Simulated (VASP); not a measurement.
AlN: single point with r2SCAN+rVV10

The system is AlN.

```
Al N
1.0
     0.00000    2.18219    2.18219
     2.18219    0.00000    2.18219
     2.18219    2.18219    0.00000
Al N
1 1
Direct
  0.00000 0.00000 0.00000
  0.25000 0.25000 0.25000
```

```json
{
 "Program": "VASP 6.6.1",
 "Task": "single point",
 "Functional": "r2SCAN",
 "Dispersion": "rVV10",
 "Potentials or basis": "VASP PAW PBE potentials, release 64 (Al, N)",
 "Cutoff": "660 eV",
 "k mesh": "10 × 10 × 10",
 "Occupations": "gaussian, width 0.02 eV",
 "Spin": "no spin polarisation",
 "Dipole correction": "no",
 "Further INCAR settings": "ALGO = Normal; EDIFF = 1e-06; NBANDS = 11"
}
```

```json
{
 "Pressure": "-0.3 GPa",
 "Band gap on the k mesh": "3.89 eV (least direct gap 4.88 eV)"
}
```

Levels at points of the mesh, in eV from the valence-band top:
| k point | band 2 | band 3 | band 4 | band 5 | band 6 | band 7 |
| --- | --- | --- | --- | --- | --- | --- |
| (0.00, 0.00, 0.00) | 0.00 | 0.00 | 0.00 | 4.88 | 13.52 | 13.52 |
| (0.50, 0.00, 0.00) | -5.93 | -0.49 | -0.49 | 8.20 | 10.81 | 11.93 |
| (0.50, 0.50, 0.00) | -4.97 | -1.81 | -1.81 | 3.89 | 9.46 | 15.21 |

Run time: 59 s on 1 thread of Intel Xeon 8481C, on a shared host, peak memory 0.26 GiB.

Caveat: the PAW data sets were made with another functional, which shifts forces and pressure a little. A k mesh can miss the band edges.
